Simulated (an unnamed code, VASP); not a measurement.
# One calculation of Sr2Ti3O8, two programs

```
CELL_PARAMETERS angstrom
3.93648 0.00000 0.00000
0.00000 3.93648 0.00000
0.00000 0.00000 21.87295
ATOMIC_POSITIONS crystal
Ti 0.50000 0.50000 0.32003
Ti 0.50000 0.50000 0.50000
Ti 0.50000 0.50000 0.67997
O 0.00000 0.50000 0.32003
O 0.50000 0.00000 0.32003
O 0.50000 0.50000 0.41001
O 0.00000 0.50000 0.50000
O 0.50000 0.00000 0.50000
O 0.50000 0.50000 0.58999
O 0.00000 0.50000 0.67997
O 0.50000 0.00000 0.67997
Sr 0.00000 0.00000 0.41001
Sr 0.00000 0.00000 0.58999
```

Alike in both runs: task relaxation of the atoms; functional PBE; k mesh 8 × 8 × 1; occupations gaussian, width 0.03 eV; no spin polarisation.

|  | VASP | unnamed code |
| --- | --- | --- |
| version | VASP 6.6.1 | unnamed code |
| potentials or method | VASP PAW PBE potentials, release 64 (Ti_sv, O, Sr_sv), cutoff 520 eV | scalar-relativistic, plane waves, PAW |
| valence electrons in the cell | 104 | 104 |

|  | VASP | unnamed code | unnamed code less VASP |
| --- | --- | --- | --- |
| gap on the k mesh at the Fermi level, each at its own relaxed structure (eV) | 1.11 | 1.17 | +0.051 |

How long it took:

|  | VASP | unnamed code |
| --- | --- | --- |
| wall time | not given | 52 s |
| run on | 1 MPI rank | 4 threads |
| processor | Intel Xeon Platinum 8481C (Sapphire Rapids) | Intel Xeon 6975P-C (Granite Rapids) |
| GPUs | 1 NVIDIA H100 GPU | none |
| launch command | `mpirun -np 1 vasp_std > vasp.out` | `dft run input.yaml --threads 4 --pin off --max-ram 10240MiB --backend cpu --events-out ev --progress --plain --runs-dir out` |

Each run was timed once on a host shared with other jobs, which can slow it. The unnamed code's time covers its whole relaxation, of 6 steps. The unnamed code was a development build.
